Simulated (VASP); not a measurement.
# AlP (R3m) in VASP: notebook

The runs below take AlP through single point, with PBEsol.

All numbers are computed with VASP 6.6.1; they aren't measurements. Logs are shortened: lines on timing, memory, paths and dates and some standing lists are left out, and cuts for length are marked.

### 1 The cell of the first run

The structure is trigonal, space group R3m (No. 160). The conventional cell has a = 3.878 Å, b = 3.878 Å, c = 9.427 Å, α = 90.00°, β = 90.00°, γ = 120.00°. Al (site symmetry 3m) has 4 P at 2.36 to 2.37 Å within 3.1 Å. P (site symmetry 3m) has 4 Al at 2.36 to 2.37 Å within 3.1 Å.

### 2 Single point, PBEsol (equal xy, yz and zx engineering shears of -0.5 %)

INCAR

```
SYSTEM = AlP
ALGO     = Normal         ! electronic algorithm
EDIFF    = 1E-6           ! SCF threshold, eV
ENCUT    = 500            ! plane-wave cutoff, eV
GGA      = PS             ! functional
GGA_COMPAT= .False.      
ISIF     = 2              ! what is computed and relaxed
ISMEAR   = 0              ! smearing method
LASPH    = .True.         ! aspherical terms in the spheres
LCHARG   = .False.        ! write CHGCAR
LREAL    = .False.        ! projectors in reciprocal space
LWAVE    = .False.        ! write WAVECAR
NBANDS   = 11             ! bands
NELM     = 120            ! most SCF steps
PREC     = Accurate       ! precision mode
SIGMA    = 0.01           ! smearing width, eV
```

KPOINTS

```
k-points
0
Gamma
  8 8 8
  0 0 0
```

POSCAR

```
AlP
1.0
   -0.0136756124      2.7282846646      2.7282846646
    2.7282846646     -0.0136756124      2.7282846646
    2.7282846646      2.7282846646     -0.0136756124
Al P
1 1
Direct
    0.0003883320      0.0003883320      0.0003883320
    0.7496116680      0.7496116680      0.7496116680
```

Potentials or basis: VASP PAW PBE potentials, release 64 (Al, P).

Launch:

```
cat potpaw_PBE.64/Al/POTCAR potpaw_PBE.64/P/POTCAR > POTCAR
mpirun -np 1 vasp_std > vasp.out
```

OUTCAR:

```text
SYSTEM = AlP
   EDIFF = 1E-6
   ENCUT = 500
   GGA = PS
   ISIF = 2
   ISMEAR = 0
   LASPH = .True.
   LREAL = .False.
   NELM = 120
   PREC = Accurate

 ion  position               nearest neighbor table
   1  0.000  0.000  0.000-   2 2.36   2 2.37   2 2.37   2 2.37
   2  0.750  0.750  0.750-   1 2.36   1 2.37   1 2.37   1 2.37

  LATTYP: Found a trigonal (rhomboedric) cell.
 ALAT       =     3.8584014105
 COS(alpha) =     0.4949812503

  Lattice vectors:

 A1 = (  -0.0136756124,   2.7282846646,   2.7282846646)
 A2 = (   2.7282846646,  -0.0136756124,   2.7282846646)
 A3 = (   2.7282846646,   2.7282846646,  -0.0136756124)

Analysis of symmetry for initial positions (statically):
=====================================================================
 Subroutine PRICEL returns:
 Original cell was already a primitive cell.

 Routine SETGRP: Setting up the symmetry group for a
 trigonal (rhombohedral) supercell.

 Subroutine GETGRP returns: Found  6 space group operations
 (whereof  6 operations were pure point group operations)
 out of a pool of 12 trial point group operations.

The static configuration has the point symmetry C_3v.

Analysis of symmetry for dynamics (positions and initial velocities):
=====================================================================
 Subroutine PRICEL returns:
 Original cell was already a primitive cell.

 Routine SETGRP: Setting up the symmetry group for a
 trigonal (rhombohedral) supercell.

 Subroutine GETGRP returns: Found  6 space group operations
 (whereof  6 operations were pure point group operations)
 out of a pool of 12 trial point group operations.

The dynamic configuration has the point symmetry C_3v.

 Subroutine INISYM returns: Found  6 space group operations
 (whereof  6 operations are pure point group operations),
 and found     1 'primitive' translations

----------------------------------------------------------------------------------------

                                     Primitive cell

  volume of cell :      40.9216

  direct lattice vectors                    reciprocal lattice vectors
    -0.013675612  2.728284665  2.728284665    -0.181893123  0.182809461  0.182809461
     2.728284665 -0.013675612  2.728284665     0.182809461 -0.181893123  0.182809461
     2.728284665  2.728284665 -0.013675612     0.182809461  0.182809461 -0.181893123

  length of vectors
     3.858401411  3.858401411  3.858401411     0.316107113  0.316107113  0.316107113

  position of ions in fractional coordinates (direct lattice)
     0.000388332  0.000388332  0.000388332
     0.749611668  0.749611668  0.749611668

  ion indices of the primitive-cell ions
   primitive index   ion index
                 1           1
                 2           2

----------------------------------------------------------------------------------------

 KPOINTS: k-points

Automatic generation of k-mesh.
 Grid dimensions read from file:
 generate k-points for:    8    8    8

 Generating k-lattice:

  Cartesian coordinates                     Fractional coordinates (reciprocal lattice)
    -0.022736640  0.022851183  0.022851183     0.125000000  0.000000000  0.000000000
     0.022851183 -0.022736640  0.022851183     0.000000000  0.125000000  0.000000000
     0.022851183  0.022851183 -0.022736640     0.000000000  0.000000000  0.125000000

  Length of vectors
     0.039513389  0.039513389  0.039513389

  Shift w.r.t. Gamma in fractional coordinates (k-lattice)
     0.000000000  0.000000000  0.000000000

 Subroutine IBZKPT returns following result:
 ===========================================

 Found     65 irreducible k-points:

 Following reciprocal coordinates:
            Coordinates               Weight
  0.000000  0.000000  0.000000      1.000000
  0.125000  0.000000  0.000000      6.000000
  0.250000  0.000000  0.000000      6.000000
  0.375000  0.000000  0.000000      6.000000
  0.500000  0.000000  0.000000      3.000000
  0.125000  0.125000  0.000000      6.000000
[... 16 lines left out ...]
  0.250000  0.125000  0.125000      6.000000
  0.375000  0.125000  0.125000      6.000000
 [... further k-points ...]
   k-points           NKPTS =     65   k-points in BZ     NKDIM =     65   number of bands    NBANDS=     11
   number of dos      NEDOS =    301   number of ions     NIONS =      2
   total plane-waves  NPLWV =  21952
   dimension x,y,z NGX =    28 NGY =   28 NGZ =   28
   dimension x,y,z NGXF=    56 NGYF=   56 NGZF=   56
   ions per type =               1   1
   NGX,Y,Z   is equivalent  to a cutoff of  12.06, 12.06, 12.06 a.u.
   NGXF,Y,Z  is equivalent  to a cutoff of  24.13, 24.13, 24.13 a.u.
 SYSTEM =  AlP
   PREC   = accura    normal or accurate (medium, high low for compatibility)
   ISTART =      0    job   : 0-new  1-cont  2-samecut
   ICHARG =      2    charge: 1-file 2-atom 10-const
   ISPIN  =      1    spin polarized calculation?
   LNONCOLLINEAR =      F non collinear calculations
   LSORBIT =      F    spin-orbit coupling
   LASPH  =      T    aspherical Exc in radial PAW
   ENCUT  =  500.0 eV  36.75 Ry    6.06 a.u.   7.03  7.03  7.03*2*pi/ulx,y,z
   NELM   =    120;   NELMIN=  2; NELMDL= -5     # of ELM steps
   EDIFF  = 0.1E-05   stopping-criterion for ELM
   LREAL  =      F    real-space projection
   EDIFFG = 0.1E-04   stopping-criterion for IOM
   NSW    =      0    number of steps for IOM
   IBRION =     -1    ionic relax: 0-MD 1-quasi-New 2-CG
   NFREE  =      0    steps in history (QN), initial steepest desc. (CG)
   ISIF   =      2    stress and relaxation
   ISYM   =      2    0-nonsym 1-usesym 2-fastsym
   POTIM  = 0.5000    time-step for ionic-motion
   TEBEG  =    0.0;   TEEND  =   0.0 temperature during run
   PSTRESS=    0.0 pullay stress
   NELECT =       8.0000    total number of electrons
   NUPDOWN=      -1.0000    fix difference up-down
   EMIN   =  10.00;   EMAX   =-10.00  energy-range for DOS
   EFERMI =   0.00;   METHOD = LEGACY
   ISMEAR =     0;   SIGMA  =   0.01  broadening in eV -4-tet -1-fermi 0-gaus
   EFERMI_NEDOS =   21; number of points for ismear=-14 and -15
   IALGO  =     38    algorithm
   IMIX   =      4    mixing-type and parameters
     AMIX     =   0.40;   BMIX     =  1.00
     AMIX_MAG =   1.60;   BMIX_MAG =  1.00
  volume/ion in A,a.u.               =      20.46       138.08
  Fermi-wavevector in a.u.,A,eV,Ry     =   0.950140  1.795504 12.282868  0.902765
  Thomas-Fermi vector in A             =   2.078488
   LORBIT       =      0    0 simple, 1 ext, 2 COOP (PROOUT), +10 PAW based schemes
   GGA     = PS    functional components
   LHFCALC =     F    Hartree Fock is set to
   AEXX    =    0.0000 exact exchange contribution
   IVDW    =     0    specifies the selected vdW correction
   LEPSILON=     F    determine dielectric tensor
   LRPA    =     F    only Hartree local field effects (RPA)
 non-spin polarized calculation
 Gauss-broadening in eV      SIGMA  =   0.01
  energy-cutoff  :      500.00
  volume of cell :       40.92
 maximum number of plane-waves:      1056
   NGX = 15   NGY = 15   NGZ = 15

 number of electron       8.0000000 magnetization

 Free energy of the ion-electron system (eV)
  ---------------------------------------------------
  ext. energy  EPLUGINS =         0.00000000
  ---------------------------------------------------
  free energy    TOTEN  =       -10.99459251 eV

  energy without entropy =      -10.99459251  energy(sigma->0) =      -10.99459251

 E-fermi :   4.5791     XC(G=0):  -9.3435

 val. band max:        4.5261655643   @ k =   0.0000   0.0000   0.0000
 cond. band min:       5.9319547451   @ k =   0.5000   0.5000   0.0000
 fundamental gap:      1.4057891808
 Fermi energy:         4.5791009254

 k-point     1 :       0.0000    0.0000    0.0000
  band No.  band energies     occupation
      1      -7.0112      2.00000
      2       4.4634      2.00000
      3       4.4634      2.00000
      4       4.5262      2.00000
      5       7.6360      0.00000
      6       8.9577      0.00000
      7       8.9577      0.00000
      8       9.0555      0.00000
      9      13.2805      0.00000
     10      13.2805      0.00000
     11      14.5410      0.00000

 k-point     2 :       0.1250    0.0000    0.0000
  band No.  band energies     occupation
      1      -6.8395      2.00000
      2       3.2289      2.00000
      3       4.3178      2.00000
      4       4.3695      2.00000
      5       8.0949      0.00000
      6       9.2411      0.00000
      7       9.3189      0.00000
      8       9.4662      0.00000
      9      12.7633      0.00000
     10      12.7870      0.00000
     11      15.1828      0.00000

 k-point     3 :       0.2500    0.0000    0.0000
  band No.  band energies     occupation
      1      -6.3558      2.00000
      2       1.2742      2.00000
      3       4.0293      2.00000
      4       4.0722      2.00000
      5       7.7269      0.00000
      6       9.5518      0.00000
      7       9.6095      0.00000
      8      11.2768      0.00000
      9      12.7077      0.00000
     10      12.7829      0.00000
     11      14.6512      0.00000

 k-point     4 :       0.3750    0.0000    0.0000
  band No.  band energies     occupation
      1      -5.7049      2.00000
      2      -0.3667      2.00000
      3       3.7992      2.00000
      4       3.8347      2.00000
      5       7.3524      0.00000
      6       9.3650      0.00000
      7       9.4113      0.00000
      8      12.4712      0.00000
      9      14.0771      0.00000
     10      14.1835      0.00000
     11      14.9410      0.00000
[... 239 lines left out ...]
 k-point    22 :       0.1250    0.1250    0.1250
  band No.  band energies     occupation
      1      -6.8366      2.00000
      2       3.2901      2.00000
      3       4.3106      2.00000
      4       4.3106      2.00000
      5       8.0344      0.00000
      6       9.2471      0.00000
      7       9.2471      0.00000
      8       9.5670      0.00000
      9      12.7567      0.00000
     10      12.7567      0.00000
     11      15.1834      0.00000

 k-point    23 :       0.2500    0.1250    0.1250
  band No.  band energies     occupation
      1      -6.5575      2.00000
      2       2.2890      2.00000
      3       3.4740      2.00000
      4       4.3222      2.00000
      5       8.6058      0.00000
      6       9.1141      0.00000
      7       9.3932      0.00000
      8      10.4562      0.00000
      9      11.8220      0.00000
     10      13.3359      0.00000
     11      16.1604      0.00000

 k-point    24 :       0.3750    0.1250    0.1250
  band No.  band energies     occupation
      1      -6.0033      2.00000
      2       0.6902      2.00000
      3       2.9187      2.00000
      4       4.0253      2.00000
      5       8.3395      0.00000
      6       9.5315      0.00000
      7       9.7142      0.00000
      8      11.1066      0.00000
      9      11.9788      0.00000
     10      14.8676      0.00000
     11      15.8384      0.00000

 [... further k-points ...]
[... 5 lines left out ...]
  --------------------------------------------------------------------------------------
  -------------------------------------------------------------------------------------
  Total        0.0121307      0.0121307      0.0121307      0.0762731      0.0762731      0.0762731
  in kB        0.4749468      0.4749468      0.4749468      2.9862738      2.9862738      2.9862738
  external PRESSURE =       0.4749468 kB  Pullay stress =       0.0000000 kB

 VOLUME and BASIS-vectors are now :
 -----------------------------------------------------------------------------
  energy-cutoff  :      500.00
  volume of cell :       40.92
      direct lattice vectors                 reciprocal lattice vectors
    -0.013675612  2.728284665  2.728284665    -0.181893123  0.182809461  0.182809461
     2.728284665 -0.013675612  2.728284665     0.182809461 -0.181893123  0.182809461
     2.728284665  2.728284665 -0.013675612     0.182809461  0.182809461 -0.181893123

 POSITION                                       TOTAL-FORCE (eV/Angst)
 -----------------------------------------------------------------------------------
      0.00211      0.00211      0.00211         0.000303      0.000303      0.000303
      4.08006      4.08006      4.08006        -0.000303     -0.000303     -0.000303
 -----------------------------------------------------------------------------------
    total drift:                                0.000042      0.000042      0.000042

  FREE ENERGIE OF THE ION-ELECTRON SYSTEM (eV)
  ---------------------------------------------------
  free  energy   TOTEN  =       -10.9945925053 eV

  energy  without entropy=      -10.9945925053  energy(sigma->0) =      -10.99459251
```

It took 14 s on 1 thread of Intel Xeon Platinum 8375C at 2.90GHz (Ice Lake), shared host; peak memory 0.16 GiB.

What came out:

| Property | Result |
| --- | --- |
| Free energy | -10.9946 eV |
| Pressure | 0.0 GPa |
| Band gap on the k mesh | 1.41 eV (least direct gap 3.11 eV) |

Stress tensor (GPa, compression positive):
```
0.05 0.30 0.30
0.30 0.05 0.30
0.30 0.30 0.05
```

Caveat: the cell differs from its parent crystal (equal xy, yz and zx engineering shears of -0.5 %); the PAW data sets were made with another functional, which shifts forces and pressure a little. A k mesh can miss the band edges.

### 3 Single point, PBEsol (equal xy, yz and zx engineering shears of +0.5 %)

INCAR

```
SYSTEM = AlP
ALGO = Normal ; EDIFF = 1E-6
ENCUT = 500 ; GGA = PS
GGA_COMPAT = .False. ; ISIF = 2
ISMEAR = 0 ; LASPH = .True.
LCHARG = .False. ; LREAL = .False.
LWAVE = .False. ; NBANDS = 11
NELM = 120 ; PREC = Accurate
SIGMA = 0.01
```

KPOINTS is that of step 2.

POSCAR

```
AlP
1.0
    0.0136756124      2.7419602769      2.7419602769
    2.7419602769      0.0136756124      2.7419602769
    2.7419602769      2.7419602769      0.0136756124
Al P
1 1
Direct
   -0.0003802147     -0.0003802147     -0.0003802147
    0.7503802147      0.7503802147      0.7503802147
```

Potentials or basis: VASP PAW PBE potentials, release 64 (Al, P).

Launch:

```
cat potpaw_PBE.64/Al/POTCAR potpaw_PBE.64/P/POTCAR > POTCAR
mpirun -np 1 vasp_std > vasp.out
```

Run time: 15 s. Hardware: 1 thread of Intel Xeon Platinum 8375C at 2.90GHz (Ice Lake), shared host; peak memory 0.16 GiB.

It converged, with:

```
Free energy            : -10.9946 eV
Pressure               : 0.0 GPa
Band gap on the k mesh : 1.43 eV (least direct gap 3.13 eV)
```

Stress tensor (GPa, compression positive):
```
 0.05 -0.30 -0.30
-0.30  0.05 -0.30
-0.30 -0.30  0.05
```

Levels at points of the mesh, in eV from the valence-band top:
```
           k point  band 1  band 2  band 3  band 4  band 5  band 6  band 7  band 8  band 9
(0.00, 0.00, 0.00)  -11.52   -0.06    0.00    0.00    3.13    4.43    4.51    4.51    8.77
(0.50, 0.00, 0.00)   -9.82   -5.57   -0.81   -0.78    2.67    4.69    4.73    8.03   11.43
(0.50, 0.50, 0.00)   -9.17   -5.34   -2.16   -2.10    1.43    2.35   10.91   10.93   11.87
(0.50, 0.50, 0.50)   -9.86   -5.60   -0.75   -0.75    2.75    4.77    4.77    8.08   11.44
```

Caveat: the cell differs from its parent crystal (equal xy, yz and zx engineering shears of +0.5 %); the PAW data sets were made with another functional, which shifts forces and pressure a little. A k mesh can miss the band edges.

### 4 Single point, PBEsol (atom 1 moved by [0.01, 0.01, 0.01] A)

INCAR

```
  ALGO = Normal
  EDIFF = 1E-6
  ENCUT = 500
  GGA = PS
  GGA_COMPAT = F
  ISIF = 2
  ISMEAR = 0
  LASPH = T
  LCHARG = F
  LREAL = F
  LWAVE = F
  NBANDS = 11
  NELM = 120
  PREC = Accurate
  SIGMA = 0.01
```

KPOINTS

```
k-points
0
Gamma
  8 8 8
```

POSCAR

```
AlP
1.0
    0.0000000000      2.7351224707      2.7351224707
    2.7351224707      0.0000000000      2.7351224707
    2.7351224707      2.7351224707      0.0000000000
Al P
1 1
Direct
    0.0018280717      0.0018280717      0.0018280717
    0.7500000000      0.7500000000      0.7500000000
```

Launch:

```
cat potpaw_PBE.64/Al/POTCAR potpaw_PBE.64/P/POTCAR > POTCAR
mpirun -np 1 vasp_std > vasp.out
```

Run time: 15 s. Hardware: 1 thread of Intel Xeon Platinum 8375C at 2.90GHz (Ice Lake), shared host; peak memory 0.16 GiB.

It converged, with:

```
Free energy            : -10.9937 eV
Pressure               : 0.1 GPa
Largest force          : 0.168 eV/Å
Band gap on the k mesh : 1.39 eV (least direct gap 3.10 eV)
```

Forces in eV/Å, atoms in the order of the input:
```
Al  -0.097 -0.097 -0.097
P    0.097  0.097  0.097
```

Stress tensor (GPa, compression positive):
```
 0.06 -0.32 -0.32
-0.32  0.06 -0.32
-0.32 -0.32  0.06
```

Levels at points of the mesh, in eV from the valence-band top:
```tsv
k point	band 2	band 3	band 4	band 5	band 6	band 7
(0.00, 0.00, 0.00)	-0.08	-0.08	0.00	3.10	4.43	4.46
(0.50, 0.00, 0.00)	-5.62	-0.85	-0.78	2.66	4.66	4.74
(0.50, 0.50, 0.50)	-5.57	-0.83	-0.83	2.65	4.67	4.67
(0.50, 0.50, 0.00)	-5.38	-2.18	-2.15	1.39	2.32	10.89
```

Caveat: the cell differs from its parent crystal (atom 1 moved by [0.01, 0.01, 0.01] A); the PAW data sets were made with another functional, which shifts forces and pressure a little. A k mesh can miss the band edges.

### 5 Single point, PBEsol (atom 1 moved by [-0.01, -0.01, -0.01] A)

INCAR

```
PREC = Accurate ; ENCUT = 500
EDIFF = 1E-6 ; ISMEAR = 0
SIGMA = 0.01 ; LREAL = F
LASPH = T ; NELM = 120
ALGO = Normal ; ISIF = 2
LWAVE = F ; LCHARG = T
GGA = PS ; LELF = T
LVHAR = T ; NBANDS = 11
GGA_COMPAT = F
```

KPOINTS

```
Automatic mesh
0
Gamma
  8 8 8
```

POSCAR, as its differences from that of step 4:

```diff
@@ -8,3 +8,3 @@
 Direct
-    0.0018280717      0.0018280717      0.0018280717
+   -0.0018280717     -0.0018280717     -0.0018280717
     0.7500000000      0.7500000000      0.7500000000
```

Launch:

```
cat potpaw_PBE.64/Al/POTCAR potpaw_PBE.64/P/POTCAR > POTCAR
mpirun -np 1 vasp_std > vasp.out
```

It took 15 s on 1 thread of Intel Xeon Platinum 8375C at 2.90GHz (Ice Lake), shared host; peak memory 0.16 GiB.

It converged, with:

| Property | Result |
| --- | --- |
| Free energy | -10.9936 eV |
| Pressure | 0.1 GPa |
| Largest force | 0.178 eV/Å |
| Band gap on the k mesh | 1.42 eV (least direct gap 3.13 eV) |

Forces in eV/Å, atoms in the order of the input:
```
Al   0.103  0.103  0.103
P   -0.103 -0.103 -0.103
```

Stress tensor (GPa, compression positive):
```
0.06 0.34 0.34
0.34 0.06 0.34
0.34 0.34 0.06
```

Levels at points of the mesh, in eV from the valence-band top:
```csv
k point,band 1,band 2,band 3,band 4,band 5,band 6,band 7,band 8,band 9
"(0.00, 0.00, 0.00)",-11.52,-0.08,0.00,0.00,3.13,4.47,4.47,4.50,8.77
"(0.50, 0.00, 0.00)",-9.84,-5.57,-0.83,-0.76,2.68,4.67,4.75,8.03,11.48
"(0.50, 0.50, 0.50)",-9.83,-5.63,-0.78,-0.78,2.70,4.74,4.74,8.05,11.41
"(0.50, 0.50, 0.00)",-9.18,-5.35,-2.15,-2.13,1.42,2.34,10.91,10.92,11.85
```

Caveat: the cell differs from its parent crystal (atom 1 moved by [-0.01, -0.01, -0.01] A); the PAW data sets were made with another functional, which shifts forces and pressure a little.

### 6 Summary

```csv
cell,gap on the mesh (eV),pressure (GPa),largest force (eV/Å)
"a = 3.858 Å, angles 60.3°, 2 atoms, atomic positions A",1.41,0.0,-
"a = 3.878 Å, angles 59.7°, 2 atoms, atomic positions B",1.43,0.0,-
"a = 3.868 Å, angles 60.0°, 2 atoms, atomic positions A",1.39,0.1,0.17
"a = 3.868 Å, angles 60.0°, 2 atoms, atomic positions B",1.42,0.1,0.18
```

Alike in all rows: task single point; level PBEsol; potentials or basis VASP PAW PBE potentials, release 64 (Al, P); no spin polarisation; k mesh 8 × 8 × 8; cutoff (eV) 500; smearing gaussian 0.01 eV.

Caveats: the PAW data sets were made with another functional, which shifts forces and pressure a little.

Total energies depend on the potentials used, so only differences within one code and one set of settings carry meaning.
